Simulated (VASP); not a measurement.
# AlN in VASP: notebook

AlN is run at these levels: PBE; tasks: single point.

All numbers are computed with VASP 6.6.1; they aren't measurements. Logs are shortened: lines on timing, memory, paths and dates and some standing lists are left out, and cuts for length are marked.

## (1) The cell of the first run

The cell holds a slab with vacuum, 2 atoms: a = 2.931 Å, b = 2.931 Å, c = 28.000 Å, α = 90.00°, β = 90.00°, γ = 120.00°.

## (2) Single point, PBE

Contents of INCAR:

```
SYSTEM = AlN
PREC     = Accurate       ! precision mode
ENCUT    = 520            ! plane-wave cutoff, eV
EDIFF    = 1E-6           ! SCF threshold, eV
ISMEAR   = 0              ! smearing method
SIGMA    = 0.02           ! smearing width, eV
LREAL    = .False.        ! projectors in reciprocal space
LASPH    = .True.         ! aspherical terms in the spheres
NELM     = 120            ! most SCF steps
ALGO     = Normal         ! electronic algorithm
ISIF     = 2              ! what is computed and relaxed
LWAVE    = .False.        ! write WAVECAR
LCHARG   = .True.         ! write CHGCAR
LDIPOL   = .True.       
IDIPOL   = 3            
DIPOL    = 0.5 0.5 0.500
GGA      = PE             ! functional
LELF     = .True.         ! ELF
LVHAR    = .True.       
LVACPOTAV= .True.       
NBANDS   = 11             ! bands
GGA_COMPAT= .False.      
NELMDL   = -8
```

Contents of KPOINTS:

```
regular mesh
0
Gamma
  9 9 1
  0 0 0
```

Contents of POSCAR:

```
AlN
1.0
    2.9310000000      0.0000000000      0.0000000000
   -1.4655000000      2.5383204585      0.0000000000
    0.0000000000      0.0000000000     28.0000000000
Al N
1 1
Direct
    0.3333333333      0.6666666667      0.5178571429
    0.6666666667      0.3333333333      0.4821428571
```

Potentials or basis: VASP PAW PBE potentials, release 64 (Al, N).

The run is started by

```sh
$ cat potpaw_PBE.64/Al/POTCAR potpaw_PBE.64/N/POTCAR > POTCAR
$ mpirun -np 1 vasp_std > vasp.out
```

OUTCAR:

```text
SYSTEM = AlN
   PREC = Accurate
   ENCUT = 520
   EDIFF = 1E-6
   ISMEAR = 0
   LREAL = .False.
   LASPH = .True.
   NELM = 120
   ISIF = 2
   GGA = PE
   NELMDL = -8

 ion  position               nearest neighbor table
   1  0.333  0.667  0.518-   2 1.97   2 1.97   2 1.97
   2  0.667  0.333  0.482-   1 1.97   1 1.97   1 1.97

  LATTYP: Found a hexagonal cell.
 ALAT       =     2.9310000000
 C/A-ratio  =     9.5530535653

  Lattice vectors:

 A1 = (   2.9310000000,   0.0000000000,   0.0000000000)
 A2 = (  -1.4655000000,   2.5383204585,   0.0000000000)
 A3 = (   0.0000000000,   0.0000000000,  28.0000000000)

Analysis of symmetry for initial positions (statically):
=====================================================================
 Subroutine PRICEL returns:
 Original cell was already a primitive cell.

 Routine SETGRP: Setting up the symmetry group for a
 hexagonal supercell.

 Subroutine GETGRP returns: Found  6 space group operations
 (whereof  6 operations were pure point group operations)
 out of a pool of 24 trial point group operations.

The static configuration has the point symmetry C_3v.

Analysis of symmetry for dynamics (positions and initial velocities):
=====================================================================
 Subroutine PRICEL returns:
 Original cell was already a primitive cell.

 Routine SETGRP: Setting up the symmetry group for a
 hexagonal supercell.

 Subroutine GETGRP returns: Found  6 space group operations
 (whereof  6 operations were pure point group operations)
 out of a pool of 24 trial point group operations.

The dynamic configuration has the point symmetry C_3v.

 Subroutine INISYM returns: Found  6 space group operations
 (whereof  6 operations are pure point group operations),
 and found     1 'primitive' translations

----------------------------------------------------------------------------------------

                                     Primitive cell

  volume of cell :     208.3149

  direct lattice vectors                    reciprocal lattice vectors
     2.931000000  0.000000000  0.000000000     0.341180484  0.196980645  0.000000000
    -1.465500000  2.538320458  0.000000000     0.000000000  0.393961289  0.000000000
     0.000000000  0.000000000 28.000000000     0.000000000  0.000000000  0.035714286

  length of vectors
     2.931000000  2.931000000 28.000000000     0.393961289  0.393961289  0.035714286

  position of ions in fractional coordinates (direct lattice)
     0.333333333  0.666666667  0.517857143
     0.666666667  0.333333333  0.482142857

  ion indices of the primitive-cell ions
   primitive index   ion index
                 1           1
                 2           2

----------------------------------------------------------------------------------------

 KPOINTS: regular mesh

Automatic generation of k-mesh.
 Grid dimensions read from file:
 generate k-points for:    9    9    1

 Generating k-lattice:

  Cartesian coordinates                     Fractional coordinates (reciprocal lattice)
     0.037908943  0.021886738  0.000000000     0.111111111  0.000000000  0.000000000
     0.000000000  0.043773477  0.000000000     0.000000000  0.111111111  0.000000000
     0.000000000  0.000000000  0.035714286     0.000000000  0.000000000  1.000000000

  Length of vectors
     0.043773477  0.043773477  0.035714286

  Shift w.r.t. Gamma in fractional coordinates (k-lattice)
     0.000000000  0.000000000  0.000000000

 Subroutine IBZKPT returns following result:
 ===========================================

 Found     12 irreducible k-points:

 Following reciprocal coordinates:
            Coordinates               Weight
  0.000000  0.000000  0.000000      1.000000
  0.111111  0.000000  0.000000      6.000000
  0.222222 -0.000000  0.000000      6.000000
  0.333333  0.000000  0.000000      6.000000
  0.444444 -0.000000  0.000000      6.000000
  0.111111  0.111111  0.000000      6.000000
  0.222222  0.111111  0.000000     12.000000
  0.333333  0.111111  0.000000     12.000000
  0.444444  0.111111  0.000000      6.000000
  0.222222  0.222222  0.000000      6.000000
  0.333333  0.222222  0.000000     12.000000
  0.333333  0.333333  0.000000      2.000000
   k-points           NKPTS =     12   k-points in BZ     NKDIM =     12   number of bands    NBANDS=     11
   number of dos      NEDOS =    301   number of ions     NIONS =      2
   total plane-waves  NPLWV = 120960
   dimension x,y,z NGX =    24 NGY =   24 NGZ =  210
   dimension x,y,z NGXF=    48 NGYF=   48 NGZF=  420
   ions per type =               1   1
   NGX,Y,Z   is equivalent  to a cutoff of  13.61, 13.61, 12.47 a.u.
   NGXF,Y,Z  is equivalent  to a cutoff of  27.23, 27.23, 24.94 a.u.
 SYSTEM =  AlN
   PREC   = accura    normal or accurate (medium, high low for compatibility)
   ISTART =      0    job   : 0-new  1-cont  2-samecut
   ICHARG =      2    charge: 1-file 2-atom 10-const
   ISPIN  =      1    spin polarized calculation?
   LNONCOLLINEAR =      F non collinear calculations
   LSORBIT =      F    spin-orbit coupling
   LASPH  =      T    aspherical Exc in radial PAW
   ENCUT  =  520.0 eV  38.22 Ry    6.18 a.u.   5.45  5.45 52.06*2*pi/ulx,y,z
   NELM   =    120;   NELMIN=  2; NELMDL= -8     # of ELM steps
   EDIFF  = 0.1E-05   stopping-criterion for ELM
   LREAL  =      F    real-space projection
   EDIFFG = 0.1E-04   stopping-criterion for IOM
   NSW    =      0    number of steps for IOM
   IBRION =     -1    ionic relax: 0-MD 1-quasi-New 2-CG
   NFREE  =      0    steps in history (QN), initial steepest desc. (CG)
   ISIF   =      2    stress and relaxation
   ISYM   =      2    0-nonsym 1-usesym 2-fastsym
   POTIM  = 0.5000    time-step for ionic-motion
   TEBEG  =    0.0;   TEEND  =   0.0 temperature during run
   PSTRESS=    0.0 pullay stress
   NELECT =       8.0000    total number of electrons
   NUPDOWN=      -1.0000    fix difference up-down
   EMIN   =  10.00;   EMAX   =-10.00  energy-range for DOS
   EFERMI =   0.00;   METHOD = LEGACY
   ISMEAR =     0;   SIGMA  =   0.02  broadening in eV -4-tet -1-fermi 0-gaus
   EFERMI_NEDOS =   21; number of points for ismear=-14 and -15
   IALGO  =     38    algorithm
   IMIX   =      4    mixing-type and parameters
     AMIX     =   0.40;   BMIX     =  1.00
     AMIX_MAG =   1.60;   BMIX_MAG =  1.00
  volume/ion in A,a.u.               =     104.16       702.89
  Fermi-wavevector in a.u.,A,eV,Ry     =   0.552329  1.043751  4.150697  0.305068
  Thomas-Fermi vector in A             =   1.584721
   LORBIT       =      0    0 simple, 1 ext, 2 COOP (PROOUT), +10 PAW based schemes
   GGA     = PE    functional components
   LHFCALC =     F    Hartree Fock is set to
   AEXX    =    0.0000 exact exchange contribution
   IVDW    =     0    specifies the selected vdW correction
   LEPSILON=     F    determine dielectric tensor
   LRPA    =     F    only Hartree local field effects (RPA)
 non-spin polarized calculation
 Gauss-broadening in eV      SIGMA  =   0.02
  energy-cutoff  :      520.00
  volume of cell :      208.31
 maximum number of plane-waves:      5721
 NGX is ok and might be reduce to    24
   NGX = 11   NGY = 11   NGZ =105

 number of electron       8.0000001 magnetization

 dipolmoment           0.000000      0.000000     -0.159147 electrons x Angstroem

 Free energy of the ion-electron system (eV)
  ---------------------------------------------------
  ext. energy  EPLUGINS =         0.00000000
  ---------------------------------------------------
  free energy    TOTEN  =       -10.94744892 eV

  energy without entropy =      -10.94692545  energy(sigma->0) =      -10.94718719

 E-fermi :  -4.0709     XC(G=0):  -1.7949

 val. band max:       -4.2259325031   @ k =   0.1111   0.0000   0.0000
 cond. band min:      -4.0571867598   @ k =   0.1111   0.1111   0.0000
 fundamental gap:      0.1687457433
 Fermi energy:        -4.0708681668

 k-point     1 :       0.0000    0.0000    0.0000
  band No.  band energies     occupation
      1     -18.5559      2.00000
      2      -9.4497      2.00000
      3      -4.6192      2.00000
      4      -3.7692      0.00000
      5      -3.7692      0.00000
      6      -1.1402      0.00000
      7      -0.2950      0.00000
      8       0.5646      0.00000
      9       1.7580      0.00000
     10       2.8655      0.00000
     11       3.1725      0.00000

 k-point     2 :       0.1111    0.0000    0.0000
  band No.  band energies     occupation
      1     -18.3936      2.00000
      2      -9.2364      2.00000
      3      -4.7133      2.00000
      4      -4.2259      2.00000
      5      -3.9087      0.00000
      6      -0.8512      0.00000
      7      -0.0056      0.00000
      8       0.8586      0.00000
      9       2.0645      0.00000
     10       3.1737      0.00000
     11       3.4509      0.00000

 k-point     3 :       0.2222   -0.0000    0.0000
  band No.  band energies     occupation
      1     -17.9434      2.00000
      2      -8.6592      2.00000
      3      -6.0247      2.00000
      4      -4.2376      2.00000
      5      -3.9425      0.00000
      6      -0.0364      0.00000
      7       0.8436      0.00000
      8       1.6853      0.00000
      9       2.8240      0.00000
     10       3.4834      0.00000
     11       4.1079      0.00000

 k-point     4 :       0.3333    0.0000    0.0000
  band No.  band energies     occupation
      1     -17.3374      2.00000
      2      -8.3424      2.00000
      3      -6.8780      2.00000
      4      -4.5769      2.00000
      5      -3.4185      0.00000
      6       0.7684      0.00000
      7       1.4162      0.00000
      8       2.2695      0.00000
      9       3.0837      0.00000
     10       4.2322      0.00000
     11       5.2642      0.00000

 k-point     5 :       0.4444   -0.0000    0.0000
  band No.  band energies     occupation
      1     -16.8579      2.00000
      2      -8.9975      2.00000
      3      -6.2313      2.00000
      4      -4.7819      2.00000
      5      -3.0336      0.00000
      6      -0.9248      0.00000
      7       3.0221      0.00000
      8       4.0872      0.00000
      9       4.5128      0.00000
     10       5.1783      0.00000
     11       5.8495      0.00000

 k-point     6 :       0.1111    0.1111    0.0000
  band No.  band energies     occupation
      1     -18.0867      2.00000
      2      -8.8362      2.00000
      3      -5.5617      2.00000
      4      -4.2566      2.00000
      5      -4.0572      0.33333
      6      -0.3018      0.00000
      7       0.5632      0.00000
      8       1.4198      0.00000
      9       2.6227      0.00000
     10       3.7252      0.00000
     11       3.9190      0.00000

 k-point     7 :       0.2222    0.1111    0.0000
  band No.  band energies     occupation
      1     -17.5527      2.00000
      2      -8.2639      2.00000
      3      -6.6458      2.00000
      4      -4.8081      2.00000
      5      -3.5870      0.00000
      6       0.7429      0.00000
      7       1.6655      0.00000
      8       2.2030      0.00000
      9       2.6720      0.00000
     10       3.7701      0.00000
     11       4.4506      0.00000

 k-point     8 :       0.3333    0.1111    0.0000
  band No.  band energies     occupation
      1     -16.9897      2.00000
      2      -8.5710      2.00000
      3      -6.4882      2.00000
      4      -5.2357      2.00000
      5      -3.0834      0.00000
      6       0.0247      0.00000
      7       2.3402      0.00000
      8       3.3364      0.00000
      9       3.8195      0.00000
     10       4.3991      0.00000
     11       5.4698      0.00000

 k-point     9 :       0.4444    0.1111    0.0000
  band No.  band energies     occupation
      1     -16.7315      2.00000
      2      -8.9598      2.00000
      3      -6.0187      2.00000
      4      -5.3691      2.00000
      5      -2.8008      0.00000
      6      -1.0549      0.00000
      7       3.3612      0.00000
      8       4.4808      0.00000
      9       4.7980      0.00000
     10       5.5945      0.00000
     11       5.6885      0.00000

 k-point    10 :       0.2222    0.2222    0.0000
  band No.  band energies     occupation
      1     -17.0459      2.00000
      2      -8.2263      2.00000
      3      -6.4871      2.00000
      4      -5.8152      2.00000
      5      -3.0937      0.00000
      6       1.1275      0.00000
      7       1.9592      0.00000
      8       2.6460      0.00000
      9       3.1751      0.00000
     10       3.9998      0.00000
     11       5.2034      0.00000

 k-point    11 :       0.3333    0.2222    0.0000
  band No.  band energies     occupation
      1     -16.6657      2.00000
      2      -8.4553      2.00000
      3      -6.5966      2.00000
      4      -5.8125      2.00000
      5      -2.4880      0.00000
      6      -0.4642      0.00000
      7       1.8158      0.00000
      8       4.0524      0.00000
      9       5.0914      0.00000
     10       5.8032      0.00000
     11       6.3268      0.00000

 k-point    12 :       0.3333    0.3333    0.0000
  band No.  band energies     occupation
      1     -16.5331      2.00000
      2      -7.7876      2.00000
      3      -7.7298      2.00000
      4      -5.5767      2.00000
      5      -1.6860      0.00000
      6      -1.0997      0.00000
      7       0.9532      0.00000
      8       5.7508      0.00000
      9       6.1033      0.00000
     10       6.4705      0.00000
     11       7.2671      0.00000

------------------------ aborting loop because EDIFF is reached ----------------------------------------

  FORCE on cell =-STRESS in cart. coord.  units (eV):
  Direction    XX          YY          ZZ          XY          YZ          ZX
  --------------------------------------------------------------------------------------
  -------------------------------------------------------------------------------------
  Total        0.9332713      0.9332713     -5.0368004      0.0000000      0.0000000      0.0000000
  in kB        7.1779129      7.1779129    -38.7386985      0.0000000      0.0000000      0.0000000
  external PRESSURE =      -8.1276242 kB  Pullay stress =       0.0000000 kB

 VOLUME and BASIS-vectors are now :
 -----------------------------------------------------------------------------
  energy-cutoff  :      520.00
  volume of cell :      208.31
      direct lattice vectors                 reciprocal lattice vectors
     2.931000000  0.000000000  0.000000000     0.341180484  0.196980645  0.000000000
    -1.465500000  2.538320458  0.000000000     0.000000000  0.393961289  0.000000000
     0.000000000  0.000000000 28.000000000     0.000000000  0.000000000  0.035714286

 POSITION                                       TOTAL-FORCE (eV/Angst)
 -----------------------------------------------------------------------------------
     -0.00000      1.69221     14.50000         0.000000     -0.000000     -5.036129
      1.46550      0.84611     13.50000        -0.000000      0.000000      5.036129
 -----------------------------------------------------------------------------------
    total drift:                               -0.000000      0.000000      0.000033

  FREE ENERGIE OF THE ION-ELECTRON SYSTEM (eV)
  ---------------------------------------------------
  free  energy   TOTEN  =       -10.9474489208 eV

  energy  without entropy=      -10.9469254503  energy(sigma->0) =      -10.94718719

 vacuum level on the upper side and lower side of the slab        -0.643         3.228
```

It took 94 s on 1 thread of Intel Xeon (Emerald Rapids), shared host; peak memory 0.33 GiB.

Results:

```
Free energy            : -10.9474 eV
Largest force          : 5.036 eV/Å
Band gap on the k mesh : zero (bands 4 and 5 overlap by 0.29 eV)
```

Forces in eV/Å, atoms in the order of the input:
```
Al   0.000  0.000 -5.036
N    0.000  0.000  5.036
```

(Continued in part 2 of 2.)

The gap in the log of VASP goes by the Fermi energy; the results here count the filled bands.